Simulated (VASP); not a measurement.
# C (C2/c) in VASP: single point with r2SCAN

Aim: the single point of C with r2SCAN.

Everything below comes from runs of VASP 6.6.1. Logs are shortened: lines on timing, memory, paths and dates and some standing lists are left out, and cuts for length are marked.

## 1. The cell of the first run

The structure is monoclinic, space group C2/c (No. 15). The conventional cell has a = 2.456 Å, b = 4.254 Å, c = 7.044 Å, α = 90.00°, β = 92.58°, γ = 90.00°. Within 1.9 Å of C (site symmetry 2) lie 3 C at 1.42 Å. C (site symmetry 2) has 3 C at 1.42 Å within 1.9 Å.

## 2. Single point, r2SCAN (shear of c along a, cell held: +4.5 %, then relaxed in part)

Input file POSCAR:

```
C
1.0
    2.4558082585      0.0000000000      0.0000000000
   -1.2279041293      2.1267923387      0.0000000000
    0.3166390733      0.0000000000      7.0364238502
C
4
Direct
    0.0000000000      0.0000000000      0.2500000000
    0.0000000000      0.0000000000      0.7500000000
    0.3333333334      0.6666666667      0.2500000000
    0.6666666667      0.3333333333      0.7500000000
```

Input file INCAR.step1:

```
SYSTEM = C
  PREC = Accurate
  ENCUT = 520
  ISMEAR = 0
  SIGMA = 0.1
  LREAL = .False.
  LASPH = .True.
  NELM = 60
  NBANDS = 16
  GGA = PE
  ALGO = Normal
  EDIFF = 1E-4
  LWAVE = .True.
  LCHARG = .False.
```

Input file INCAR.step2:

```
SYSTEM = C
  PREC = Accurate
  ENCUT = 520
  EDIFF = 1E-6
  ISMEAR = 0
  SIGMA = 0.1
  LREAL = .False.
  LASPH = .True.
  NELM = 60
  ALGO = Normal
  ISIF = 2
  LWAVE = .False.
  LCHARG = .False.
  METAGGA = R2SCAN
  LMIXTAU = .True.
  NBANDS = 16
  ISTART = 1
```

Input file KPOINTS:

```
Automatic mesh
0
Gamma
  24 24 8
  0 0 0
```

Potentials or basis: VASP PAW PBE potentials, release 64 (C).

The run is started by

```bash
$ cat potpaw_PBE.64/C/POTCAR > POTCAR
$ cp INCAR.step1 INCAR
$ mpirun -np 1 vasp_std > vasp.out
$ cp INCAR.step2 INCAR
$ mpirun -np 1 vasp_std > vasp.out
```

OUTCAR:

```text
SYSTEM = C
   PREC = Accurate
   ENCUT = 520
   EDIFF = 1E-6
   ISMEAR = 0
   LREAL = .False.
   LASPH = .True.
   NELM = 60
   ISIF = 2
   METAGGA = R2SCAN
   ISTART = 1

 ion  position               nearest neighbor table
   1  0.000  0.000  0.250-   3 1.42   3 1.42   3 1.42
   2  0.000  0.000  0.750-   4 1.42   4 1.42   4 1.42
   3  0.333  0.667  0.250-   1 1.42   1 1.42   1 1.42
   4  0.667  0.333  0.750-   2 1.42   2 1.42   2 1.42

  LATTYP: Found a base centered monoclinic cell.
 ALAT       =     2.4558082585
 B/A-ratio  =     1.7320508076
 C/A-ratio  =     2.8681166789
 COS(beta)  =    -0.0449545066

  Lattice vectors:

 A1 = (  -1.2279041293,   2.1267923387,   0.0000000000)
 A2 = (  -1.2279041292,  -2.1267923387,   0.0000000000)
 A3 = (   0.3166390733,   0.0000000000,   7.0364238502)

Analysis of symmetry for initial positions (statically):
=====================================================================
 Subroutine PRICEL returns:
 Original cell was already a primitive cell.

 Routine SETGRP: Setting up the symmetry group for a
 base centered monoclinic supercell.

 Subroutine GETGRP returns: Found  4 space group operations
 (whereof  2 operations were pure point group operations)
 out of a pool of  4 trial point group operations.

The static configuration has the point symmetry S_2 .
 The point group associated with its full space group is C_2h.

Analysis of symmetry for dynamics (positions and initial velocities):
=====================================================================
 Subroutine PRICEL returns:
 Original cell was already a primitive cell.

 Routine SETGRP: Setting up the symmetry group for a
 base centered monoclinic supercell.

 Subroutine GETGRP returns: Found  4 space group operations
 (whereof  2 operations were pure point group operations)
 out of a pool of  4 trial point group operations.

The dynamic configuration has the point symmetry S_2 .
 The point group associated with its full space group is C_2h.

 Subroutine INISYM returns: Found  4 space group operations
 (whereof  2 operations are pure point group operations),
 and found     1 'primitive' translations

----------------------------------------------------------------------------------------

                                     Primitive cell

  volume of cell :      36.7512

  direct lattice vectors                    reciprocal lattice vectors
     2.455808258  0.000000000  0.000000000     0.407197914  0.235095825 -0.018323906
    -1.227904129  2.126792339  0.000000000     0.000000000  0.470191650  0.000000000
     0.316639073  0.000000000  7.036423850     0.000000000  0.000000000  0.142117647

  length of vectors
     2.455808258  2.455808259  7.043544626     0.470548567  0.470191650  0.142117647

  position of ions in fractional coordinates (direct lattice)
     0.000000000  0.000000000  0.250000000
     0.000000000  0.000000000  0.750000000
     0.333333333  0.666666667  0.250000000
     0.666666667  0.333333333  0.750000000

  ion indices of the primitive-cell ions
   primitive index   ion index
                 1           1
                 2           2
                 3           3
                 4           4

----------------------------------------------------------------------------------------

 KPOINTS: Automatic mesh

Automatic generation of k-mesh.
 Grid dimensions read from file:
 generate k-points for:   24   24    8

 Generating k-lattice:

  Cartesian coordinates                     Fractional coordinates (reciprocal lattice)
     0.016966580  0.009795659 -0.000763496     0.041666667  0.000000000  0.000000000
     0.000000000  0.019591319  0.000000000     0.000000000  0.041666667  0.000000000
     0.000000000  0.000000000  0.017764706     0.000000000  0.000000000  0.125000000

  Length of vectors
     0.019606190  0.019591319  0.017764706

  Shift w.r.t. Gamma in fractional coordinates (k-lattice)
     0.000000000  0.000000000  0.000000000

 Subroutine IBZKPT returns following result:
 ===========================================

 Found   1214 irreducible k-points:

 Following reciprocal coordinates:
            Coordinates               Weight
  0.000000  0.000000  0.000000      1.000000
  0.041667  0.000000  0.000000      4.000000
  0.083333 -0.000000  0.000000      4.000000
  0.125000 -0.000000  0.000000      4.000000
  0.166667 -0.000000  0.000000      4.000000
  0.208333 -0.000000  0.000000      4.000000
[... 16 lines left out ...]
  0.375000  0.041667  0.000000      4.000000
  0.416667  0.041667  0.000000      4.000000
 [... further k-points ...]
   k-points           NKPTS =   1214   k-points in BZ     NKDIM =   1214   number of bands    NBANDS=     16
   number of dos      NEDOS =    301   number of ions     NIONS =      4
   total plane-waves  NPLWV =  17496
   dimension x,y,z NGX =    18 NGY =   18 NGZ =   54
   dimension x,y,z NGXF=    36 NGYF=   36 NGZF=  108
   ions per type =               4
   NGX,Y,Z   is equivalent  to a cutoff of  12.19, 12.19, 12.75 a.u.
   NGXF,Y,Z  is equivalent  to a cutoff of  24.37, 24.37, 25.49 a.u.
 SYSTEM =  C
   PREC   = accura    normal or accurate (medium, high low for compatibility)
   ISTART =      1    job   : 0-new  1-cont  2-samecut
   ICHARG =      0    charge: 1-file 2-atom 10-const
   ISPIN  =      1    spin polarized calculation?
   LNONCOLLINEAR =      F non collinear calculations
   LSORBIT =      F    spin-orbit coupling
   LASPH  =      T    aspherical Exc in radial PAW
   ENCUT  =  520.0 eV  38.22 Ry    6.18 a.u.   4.57  4.57 13.10*2*pi/ulx,y,z
   NELM   =     60;   NELMIN=  2; NELMDL=  0     # of ELM steps
   EDIFF  = 0.1E-05   stopping-criterion for ELM
   LREAL  =      F    real-space projection
   EDIFFG = 0.1E-04   stopping-criterion for IOM
   NSW    =      0    number of steps for IOM
   IBRION =     -1    ionic relax: 0-MD 1-quasi-New 2-CG
   NFREE  =      0    steps in history (QN), initial steepest desc. (CG)
   ISIF   =      2    stress and relaxation
   ISYM   =      2    0-nonsym 1-usesym 2-fastsym
   POTIM  = 0.5000    time-step for ionic-motion
   TEBEG  =    0.0;   TEEND  =   0.0 temperature during run
   PSTRESS=    0.0 pullay stress
   NELECT =      16.0000    total number of electrons
   NUPDOWN=      -1.0000    fix difference up-down
   EMIN   =  10.00;   EMAX   =-10.00  energy-range for DOS
   EFERMI =   0.00;   METHOD = LEGACY
   ISMEAR =     0;   SIGMA  =   0.10  broadening in eV -4-tet -1-fermi 0-gaus
   EFERMI_NEDOS =   21; number of points for ismear=-14 and -15
   IALGO  =     38    algorithm
   IMIX   =      4    mixing-type and parameters
     AMIX     =   0.40;   BMIX     =  1.00
     AMIX_MAG =   1.60;   BMIX_MAG =  1.00
  volume/ion in A,a.u.               =       9.19        62.00
  Fermi-wavevector in a.u.,A,eV,Ry     =   1.240769  2.344714 20.946278  1.539508
  Thomas-Fermi vector in A             =   2.375196
   LORBIT       =      0    0 simple, 1 ext, 2 COOP (PROOUT), +10 PAW based schemes
   METAGGA = R2SCAN    functional components
   LHFCALC =     F    Hartree Fock is set to
   AEXX    =    0.0000 exact exchange contribution
   IVDW    =     0    specifies the selected vdW correction
   LEPSILON=     F    determine dielectric tensor
   LRPA    =     F    only Hartree local field effects (RPA)
 non-spin polarized calculation
 Gauss-broadening in eV      SIGMA  =   0.10
  energy-cutoff  :      520.00
  volume of cell :       36.75
 maximum number of plane-waves:      1012
   NGX =  9   NGY =  9   NGZ = 27

 number of electron      15.9999995 magnetization

 Free energy of the ion-electron system (eV)
  ---------------------------------------------------
  ext. energy  EPLUGINS =         0.00000000
  ---------------------------------------------------
  free energy    TOTEN  =       -39.75203593 eV

  energy without entropy =      -39.75170011  energy(sigma->0) =      -39.75186802

 E-fermi :   4.2762     XC(G=0): -10.8043

 val. band max:        4.2718380455   @ k =   0.3333   0.3333   0.0000
 cond. band min:       4.2913276586   @ k =  -0.3333  -0.3333   0.1250
 fundamental gap:      0.0194896132
 Fermi energy:         4.2762099363

 k-point     1 :       0.0000    0.0000    0.0000
  band No.  band energies     occupation
      1     -16.6606      2.00000
      2     -16.4576      2.00000
      3      -4.5815      2.00000
      4      -3.0070      2.00000
      5       1.0681      2.00000
      6       1.0684      2.00000
[... 8 lines left out ...]
     15      16.7343      0.00000
     16      16.8848      0.00000

 k-point     2 :       0.0417    0.0000    0.0000
  band No.  band energies     occupation
      1     -16.6166      2.00000
      2     -16.4143      2.00000
      3      -4.5282      2.00000
      4      -2.9564      2.00000
      5       0.8835      2.00000
      6       0.8970      2.00000
[... 8 lines left out ...]
     15      16.5670      0.00000
     16      16.7254      0.00000

 k-point     3 :       0.0833   -0.0000    0.0000
  band No.  band energies     occupation
      1     -16.4850      2.00000
      2     -16.2843      2.00000
      3      -4.3688      2.00000
      4      -2.8051      2.00000
      5       0.3586      2.00000
      6       0.3789      2.00000
[... 8 lines left out ...]
     15      16.0819      0.00000
     16      16.2645      0.00000

 k-point     4 :       0.1250   -0.0000    0.0000
  band No.  band energies     occupation
      1     -16.2659      2.00000
      2     -16.0679      2.00000
      3      -4.1041      2.00000
      4      -2.5542      2.00000
      5      -0.4352      2.00000
      6      -0.4059      2.00000
[... 8 lines left out ...]
     15      15.3228      0.00000
     16      15.5542      0.00000
[... 324 lines left out ...]
 k-point    22 :       0.3333    0.0417    0.0000
  band No.  band energies     occupation
      1     -13.5171      2.00000
      2     -13.3524      2.00000
      3      -6.6086      2.00000
      4      -6.5182      2.00000
      5      -2.1812      2.00000
      6      -2.1455      2.00000
[... 8 lines left out ...]
     15      19.5957      0.00000
     16      21.4237      0.00000

 k-point    23 :       0.3750    0.0417    0.0000
  band No.  band energies     occupation
      1     -12.7709      2.00000
      2     -12.6161      2.00000
      3      -7.7299      2.00000
      4      -7.6295      2.00000
      5      -2.4358      2.00000
      6      -2.3993      2.00000
[... 8 lines left out ...]
     15      18.7696      0.00000
     16      20.8076      0.00000

 k-point    24 :       0.4167    0.0417    0.0000
  band No.  band energies     occupation
      1     -11.9733      2.00000
      2     -11.8319      2.00000
      3      -8.7795      2.00000
      4      -8.6729      2.00000
      5      -2.6084      2.00000
      6      -2.5714      2.00000
[... 8 lines left out ...]
     15      18.1892      0.00000
     16      20.2000      0.00000

 [... further k-points ...]

------------------------ aborting loop because EDIFF is reached ----------------------------------------

  FORCE on cell =-STRESS in cart. coord.  units (eV):
  Direction    XX          YY          ZZ          XY          YZ          ZX
  --------------------------------------------------------------------------------------
  -------------------------------------------------------------------------------------
  Total        0.2370784      0.2378527     -0.0041803     -0.0000000      0.0000000     -0.0231214
  in kB       10.3354871     10.3692449     -0.1822420     -0.0000000      0.0000000     -1.0079823
  external PRESSURE =       6.8408300 kB  Pullay stress =       0.0000000 kB

 VOLUME and BASIS-vectors are now :
 -----------------------------------------------------------------------------
  energy-cutoff  :      520.00
  volume of cell :       36.75
      direct lattice vectors                 reciprocal lattice vectors
     2.455808258  0.000000000  0.000000000     0.407197914  0.235095825 -0.018323906
    -1.227904129  2.126792339  0.000000000     0.000000000  0.470191650  0.000000000
     0.316639073  0.000000000  7.036423850     0.000000000  0.000000000  0.142117647

 POSITION                                       TOTAL-FORCE (eV/Angst)
 -----------------------------------------------------------------------------------
      0.07916      0.00000      1.75911         0.000000     -0.000436      0.000000
      0.23748      0.00000      5.27732        -0.000000      0.000436      0.000000
      0.07916      1.41786      1.75911         0.000000     -0.001084      0.000000
      1.46538      0.70893      5.27732        -0.000000      0.001084     -0.000000
 -----------------------------------------------------------------------------------
    total drift:                               -0.000000     -0.000000     -0.000000

  FREE ENERGIE OF THE ION-ELECTRON SYSTEM (eV)
  ---------------------------------------------------
  free  energy   TOTEN  =       -39.7520359285 eV

  energy  without entropy=      -39.7517001088  energy(sigma->0) =      -39.75186802
```

It took 42 min on 1 thread of Oxide Virtual Turin-like, shared host; peak memory 0.53 GiB.

Results:

```
Free energy : -39.7520 eV
Pressure    : 0.7 GPa
```

Stress tensor (GPa, compression positive):
```
 1.03  0.00 -0.10
 0.00  1.04  0.00
-0.10  0.00 -0.02
```

Caveat: the cell differs from its parent crystal (shear of c along a, cell held: +4.5 %, then relaxed in part); the PAW data sets were made with another functional, which shifts forces and pressure a little.
